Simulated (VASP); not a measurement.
# ZrNb2N4 (P2/m) in VASP: relaxation of cell and atoms with PBE

Aim: the relaxation of cell and atoms of ZrNb2N4 with PBE.

Everything below comes from runs of VASP 6.6.1. Logs are shortened: lines on timing, memory, paths and dates and some standing lists are left out, and cuts for length are marked.

## (1) The cell of the first run

Symmetry: P2/m, No. 10, monoclinic system. The conventional cell has a = 5.428 Å, b = 3.204 Å, c = 5.655 Å, α = 90.00°, β = 108.05°, γ = 90.00°. Zr (site symmetry 2/m) has 6 N at 2.33 to 2.43 Å and 2 Zr at 3.20 Å and 6 Nb at 3.25 to 3.26 Å within 3.3 Å. Within 2.8 Å of Nb (site symmetry 2/m) lie 6 N at 2.09 to 2.26 Å. Within 2.7 Å of Nb (site symmetry 2/m) lie 6 N at 2.04 to 2.11 Å. N (site symmetry m) has 3 Nb at 2.09 to 2.11 Å and 1 Zr at 2.43 Å and 3 N at 2.73 to 2.85 Å within 2.9 Å. N (site symmetry m) has 3 Nb at 2.04 to 2.26 Å and 2 Zr at 2.33 Å within 2.7 Å.

The cell was built from a structure type or drawn by symmetry, and may not be a known phase.

## (2) Relaxation of cell and atoms, PBE

File INCAR:

```
SYSTEM = ZrNb2N4
  PREC = Accurate
  ENCUT = 600
  EDIFF = 1E-7
  ISMEAR = 0
  SIGMA = 0.15
  LREAL = .FALSE.
  LASPH = .TRUE.
  NELM = 120
  ALGO = Normal
  ISIF = 3
  LWAVE = .FALSE.
  LCHARG = .FALSE.
  GGA = PE
  IBRION = 2
  NSW = 36
  EDIFFG = -0.08
  GGA_COMPAT = .FALSE.
  NELMIN = 4
```

File KPOINTS:

```
regular mesh
0
G
  3 4 2
  0 0 0
```

File POSCAR:

```
ZrNb2N4
1.0
    5.4283390200      0.0000000000      0.0000000000
    0.0000000000      3.2042025000      0.0000000000
   -1.7523000700      0.0000000000      5.3766863600
Zr Nb N
1 2 4
Direct
    0.0000000000      0.0000000000      0.0000000000
    0.5000000000      0.0000000000      0.5000000000
    0.0000000000      0.5000000000      0.5000000000
    0.2269000000      0.0000000000      0.6917640000
    0.7656639800      0.5000000000      0.7217090100
    0.7731000000      0.0000000000      0.3082360000
    0.2343360200      0.5000000000      0.2782909900
```

Potentials or basis: VASP PAW PBE potentials, release 64 (Zr_sv, Nb_sv, N).

Launch:

```console
cat potpaw_PBE.64/Zr_sv/POTCAR potpaw_PBE.64/Nb_sv/POTCAR potpaw_PBE.64/N/POTCAR > POTCAR
mpirun -np 1 vasp_std > vasp.out
```

OUTCAR:

```text
SYSTEM = ZrNb2N4
   PREC = Accurate
   ENCUT = 600
   EDIFF = 1E-7
   ISMEAR = 0
   LREAL = .FALSE.
   LASPH = .TRUE.
   NELM = 120
   ISIF = 3
   GGA = PE
   IBRION = 2
   NSW = 36
   EDIFFG = -0.08
   NELMIN = 4

 ion  position               nearest neighbor table
   1  0.000  0.000  0.000-   5 2.33   7 2.33   5 2.33   7 2.33   6 2.43   4 2.43   3 3.25   3 3.25
                             3 3.25   3 3.25   2 3.26   2 3.26
   2  0.500  0.000  0.500-   4 2.09   6 2.09   5 2.26   7 2.26   5 2.26   7 2.26   1 3.26   1 3.26

   3  0.000  0.500  0.500-   5 2.04   7 2.04   6 2.11   4 2.11   4 2.11   6 2.11   1 3.25   1 3.25
                             1 3.25   1 3.25
   4  0.227  0.000  0.692-   2 2.09   3 2.11   3 2.11   1 2.43
   5  0.766  0.500  0.722-   3 2.04   2 2.26   2 2.26   1 2.33   1 2.33
   6  0.773  0.000  0.308-   2 2.09   3 2.11   3 2.11   1 2.43
   7  0.234  0.500  0.278-   3 2.04   2 2.26   2 2.26   1 2.33   1 2.33

  LATTYP: Found a simple monoclinic cell.
 ALAT       =     5.4283390200
 B/A-ratio  =     0.5902730998
 C/A-ratio  =     1.0417597966
 COS(beta)  =    -0.3098659971

  Lattice vectors:

 A1 = (   5.4283390200,   0.0000000000,   0.0000000000)
 A2 = (   0.0000000000,   3.2042025000,   0.0000000000)
 A3 = (  -1.7523000700,   0.0000000000,   5.3766863600)

Analysis of symmetry for initial positions (statically):
=====================================================================
 Subroutine PRICEL returns:
 Original cell was already a primitive cell.

 Routine SETGRP: Setting up the symmetry group for a
 simple monoclinic supercell.

 Subroutine GETGRP returns: Found  4 space group operations
 (whereof  4 operations were pure point group operations)
 out of a pool of  4 trial point group operations.

The static configuration has the point symmetry C_2h.

Analysis of symmetry for dynamics (positions and initial velocities):
=====================================================================
 Subroutine PRICEL returns:
 Original cell was already a primitive cell.

 Routine SETGRP: Setting up the symmetry group for a
 simple monoclinic supercell.

 Subroutine GETGRP returns: Found  4 space group operations
 (whereof  4 operations were pure point group operations)
 out of a pool of  4 trial point group operations.

The dynamic configuration has the point symmetry C_2h.

 Subroutine INISYM returns: Found  4 space group operations
 (whereof  4 operations are pure point group operations),
 and found     1 'primitive' translations

----------------------------------------------------------------------------------------

                                     Primitive cell

  volume of cell :      93.5194

  direct lattice vectors                    reciprocal lattice vectors
     5.428339020  0.000000000  0.000000000     0.184218413  0.000000000  0.060038082
     0.000000000  3.204202500  0.000000000     0.000000000  0.312090138  0.000000000
    -1.752300070  0.000000000  5.376686360     0.000000000  0.000000000  0.185988159

  length of vectors
     5.428339020  3.204202500  5.655025354     0.193754987  0.312090138  0.185988159

  position of ions in fractional coordinates (direct lattice)
     0.000000000  0.000000000  0.000000000
     0.500000000  0.000000000  0.500000000
     0.000000000  0.500000000  0.500000000
     0.226900000  0.000000000  0.691764000
     0.765663980  0.500000000  0.721709010
     0.773100000  0.000000000  0.308236000
     0.234336020  0.500000000  0.278290990

  ion indices of the primitive-cell ions
   primitive index   ion index
                 1           1
                 2           2
                 3           3
                 4           4
                 5           5
                 6           6
                 7           7

----------------------------------------------------------------------------------------

 KPOINTS: regular mesh

Automatic generation of k-mesh.
 Grid dimensions read from file:
 generate k-points for:    3    4    2

 Generating k-lattice:

  Cartesian coordinates                     Fractional coordinates (reciprocal lattice)
     0.061406138  0.000000000  0.020012694     0.333333333  0.000000000  0.000000000
     0.000000000  0.078022534  0.000000000     0.000000000  0.250000000  0.000000000
     0.000000000  0.000000000  0.092994080     0.000000000  0.000000000  0.500000000

  Length of vectors
     0.064584996  0.078022534  0.092994080

  Shift w.r.t. Gamma in fractional coordinates (k-lattice)
     0.000000000  0.000000000  0.000000000

 Subroutine IBZKPT returns following result:
 ===========================================

 Found     12 irreducible k-points:

 Following reciprocal coordinates:
            Coordinates               Weight
  0.000000  0.000000  0.000000      1.000000
  0.333333  0.000000 -0.000000      2.000000
  0.000000  0.250000  0.000000      2.000000
  0.333333  0.250000 -0.000000      4.000000
  0.000000  0.500000  0.000000      1.000000
  0.333333  0.500000 -0.000000      2.000000
  0.000000  0.000000  0.500000      1.000000
  0.333333  0.000000  0.500000      2.000000
  0.000000  0.250000  0.500000      2.000000
  0.333333  0.250000  0.500000      4.000000
  0.000000  0.500000  0.500000      1.000000
  0.333333  0.500000  0.500000      2.000000
   k-points           NKPTS =     12   k-points in BZ     NKDIM =     12   number of bands    NBANDS=     34
   number of dos      NEDOS =    301   number of ions     NIONS =      7
   total plane-waves  NPLWV =  64512
   dimension x,y,z NGX =    48 NGY =   28 NGZ =   48
   dimension x,y,z NGXF=    96 NGYF=   56 NGZF=   96
   ions per type =               1   2   4
   NGX,Y,Z   is equivalent  to a cutoff of  14.70, 14.53, 14.11 a.u.
   NGXF,Y,Z  is equivalent  to a cutoff of  29.40, 29.05, 28.22 a.u.
 SYSTEM =  ZrNb2N4
   PREC   = accura    normal or accurate (medium, high low for compatibility)
   ISTART =      0    job   : 0-new  1-cont  2-samecut
   ICHARG =      2    charge: 1-file 2-atom 10-const
   ISPIN  =      1    spin polarized calculation?
   LNONCOLLINEAR =      F non collinear calculations
   LSORBIT =      F    spin-orbit coupling
   LASPH  =      T    aspherical Exc in radial PAW
   ENCUT  =  600.0 eV  44.10 Ry    6.64 a.u.  10.84  6.40 11.29*2*pi/ulx,y,z
   NELM   =    120;   NELMIN=  4; NELMDL= -5     # of ELM steps
   EDIFF  = 0.1E-06   stopping-criterion for ELM
   LREAL  =      F    real-space projection
   EDIFFG = -.8E-01   stopping-criterion for IOM
   NSW    =     36    number of steps for IOM
   IBRION =      2    ionic relax: 0-MD 1-quasi-New 2-CG
   NFREE  =      1    steps in history (QN), initial steepest desc. (CG)
   ISIF   =      3    stress and relaxation
   ISYM   =      2    0-nonsym 1-usesym 2-fastsym
   POTIM  = 0.5000    time-step for ionic-motion
   TEBEG  =    0.0;   TEEND  =   0.0 temperature during run
   PSTRESS=    0.0 pullay stress
   NELECT =      58.0000    total number of electrons
   NUPDOWN=      -1.0000    fix difference up-down
   EMIN   =  10.00;   EMAX   =-10.00  energy-range for DOS
   EFERMI =   0.00;   METHOD = LEGACY
   ISMEAR =     0;   SIGMA  =   0.15  broadening in eV -4-tet -1-fermi 0-gaus
   EFERMI_NEDOS =   21; number of points for ismear=-14 and -15
   IALGO  =     38    algorithm
   IMIX   =      4    mixing-type and parameters
     AMIX     =   0.40;   BMIX     =  1.00
     AMIX_MAG =   1.60;   BMIX_MAG =  1.00
  volume/ion in A,a.u.               =      13.36        90.16
  Fermi-wavevector in a.u.,A,eV,Ry     =   1.396101  2.638249 26.519103  1.949099
  Thomas-Fermi vector in A             =   2.519488
   LORBIT       =      0    0 simple, 1 ext, 2 COOP (PROOUT), +10 PAW based schemes
   GGA     = PE    functional components
   LHFCALC =     F    Hartree Fock is set to
   AEXX    =    0.0000 exact exchange contribution
   IVDW    =     0    specifies the selected vdW correction
   LEPSILON=     F    determine dielectric tensor
   LRPA    =     F    only Hartree local field effects (RPA)
 conjugate gradient relaxation of ions
 non-spin polarized calculation
 Gauss-broadening in eV      SIGMA  =   0.15
  energy-cutoff  :      600.00
  volume of cell :       93.52
 maximum number of plane-waves:      3133
 NGX is ok and might be reduce to    48
   NGX = 21   NGY = 13   NGZ = 23

--------------------------------------- Ionic step        1  -------------------------------------------

 number of electron      58.0000000 magnetization

 Free energy of the ion-electron system (eV)
  ---------------------------------------------------
  ext. energy  EPLUGINS =         0.00000000
  ---------------------------------------------------
  free energy    TOTEN  =       -69.53889761 eV

  energy without entropy =      -69.51908002  energy(sigma->0) =      -69.52898882

------------------------ aborting loop because EDIFF is reached ----------------------------------------

  FORCE on cell =-STRESS in cart. coord.  units (eV):
  Direction    XX          YY          ZZ          XY          YZ          ZX
  --------------------------------------------------------------------------------------
  -------------------------------------------------------------------------------------
  Total       -3.6246987     -4.7450399     -4.5488439      0.0000000      0.0000000     -1.9171075
  in kB      -62.0984665    -81.2921909    -77.9309540      0.0000000      0.0000000    -32.8439531
  external PRESSURE =     -73.7738705 kB  Pullay stress =       0.0000000 kB
[... 104 lines left out ...]
  FREE ENERGIE OF THE ION-ELECTRON SYSTEM (eV)
  ---------------------------------------------------
  free  energy   TOTEN  =       -70.0852225387 eV

  energy  without entropy=      -70.0584040213  energy(sigma->0) =      -70.07181328

[... ionic steps 4 to 8 ...]

--------------------------------------- Ionic step        9  -------------------------------------------

 number of electron      57.9999998 magnetization

------------------------ aborting loop because EDIFF is reached ----------------------------------------

  FORCE on cell =-STRESS in cart. coord.  units (eV):
  Direction    XX          YY          ZZ          XY          YZ          ZX
  --------------------------------------------------------------------------------------
  -------------------------------------------------------------------------------------
  Total       -0.0667402     -0.5266238     -0.2275797      0.0000000      0.0000000     -0.0451267
  in kB       -1.2378157     -9.7671688     -4.2208670      0.0000000      0.0000000     -0.8369543
  external PRESSURE =      -5.0752838 kB  Pullay stress =       0.0000000 kB
[... 67 lines left out ...]
  energy  without entropy=      -70.2838707543  energy(sigma->0) =      -70.29963493

--------------------------------------- Ionic step       11  -------------------------------------------

 number of electron      57.9999998 magnetization

 Free energy of the ion-electron system (eV)
  ---------------------------------------------------
  ext. energy  EPLUGINS =         0.00000000
  ---------------------------------------------------
  free energy    TOTEN  =       -70.31604970 eV

  energy without entropy =      -70.28392488  energy(sigma->0) =      -70.29998729

 E-fermi :   9.4204     XC(G=0): -11.8023

 val. band max:        9.3603430813   @ k =   0.3333   0.2500  -0.0000
 cond. band min:       9.4631734630   @ k =   0.3333   0.2500   0.5000
 fundamental gap:      0.1028303817
 Fermi energy:         9.4203768883

 k-point     1 :       0.0000    0.0000    0.0000
  band No.  band energies     occupation
      1     -46.6601      2.00000
      2     -46.5230      2.00000
      3     -39.9497      2.00000
      4     -23.2673      2.00000
      5     -22.7926      2.00000
      6     -22.6042      2.00000
[... 467 lines left out ...]
  FREE ENERGIE OF THE ION-ELECTRON SYSTEM (eV)
  ---------------------------------------------------
  free  energy   TOTEN  =       -70.3160496963 eV

  energy  without entropy=      -70.2839248808  energy(sigma->0) =      -70.29998729

 reached required accuracy - stopping structural energy minimisation
```

It took 12 min on 1 thread of Intel Xeon Platinum 8375C at 2.90GHz (Ice Lake), shared host; peak memory 0.28 GiB.

Results:

```yaml
Free_energy: -70.3160 eV
Relaxed_volume: 12.31 Å³/atom
Relaxed_cell: a = 5.251 Å, b = 3.145 Å, c = 5.488 Å, α = 90.00°, β = 108.04°, γ = 90.00°
Space_group_after_relaxing_to_0.1_Å: P2/m (No. 10)
Energy_gained_by_relaxing: 111.0 meV/atom
Ionic_steps: 11
Pressure_after_relaxing: 0.2 GPa
Largest_force_after_relaxing: 0.055 eV/Å
Band_gap_on_the_k_mesh: zero (bands 29 and 30 overlap by 1.71 eV)
```

Forces on the atoms (eV/Å):
```
Zr   0.000  0.000  0.000
Nb   0.000  0.000  0.000
Nb   0.000  0.000  0.000
N    0.043  0.000 -0.035
N   -0.036  0.000  0.039
N   -0.043  0.000  0.035
N    0.036  0.000 -0.039
```

Stress tensor (GPa, compression positive):
```
0.30 0.00 0.12
0.00 0.16 0.00
0.12 0.00 0.25
```

Step by step:
```
step  energy change (eV)  largest force (eV/Å)  pressure (GPa)  volume (Å³)
   1              0.0000                2.1484           -7.38        93.52
   2             -0.5446                1.4669            7.44        85.42
   3             -0.5463                1.4642            6.62        85.76
   4             -0.6764                0.9455           -5.71        87.34
   5             -0.7502                0.2815           -1.50        86.74
   6             -0.7633                0.2544            1.71        85.55
   7             -0.7673                0.2597            0.62        85.93
   8             -0.7746                0.1406           -0.06        86.20
   9             -0.7761                0.1142           -0.51        86.39
  10             -0.7765                0.0820            0.82        86.00
  11             -0.7772                0.0548            0.24        86.17
```

Final structure:
```
CELL_PARAMETERS angstrom
5.25082 0.00000 -0.00248
0.00000 3.14487 0.00000
-1.69719 0.00000 5.21896
ATOMIC_POSITIONS crystal
Zr 0.00000 0.00000 0.00000
Nb 0.50000 0.00000 0.50000
Nb 0.00000 0.50000 0.50000
N 0.22914 0.00000 0.71879
N 0.74706 0.50000 0.74280
N 0.77086 0.00000 0.28121
N 0.25294 0.50000 0.25720
```

Caveat: the k points lie up to 0.60 Å⁻¹ apart in the final cell, too coarse for converged energies and pressures of a metal; the relaxation stopped at a loose force limit of 0.08 eV/Å, so its end isn't a converged minimum.
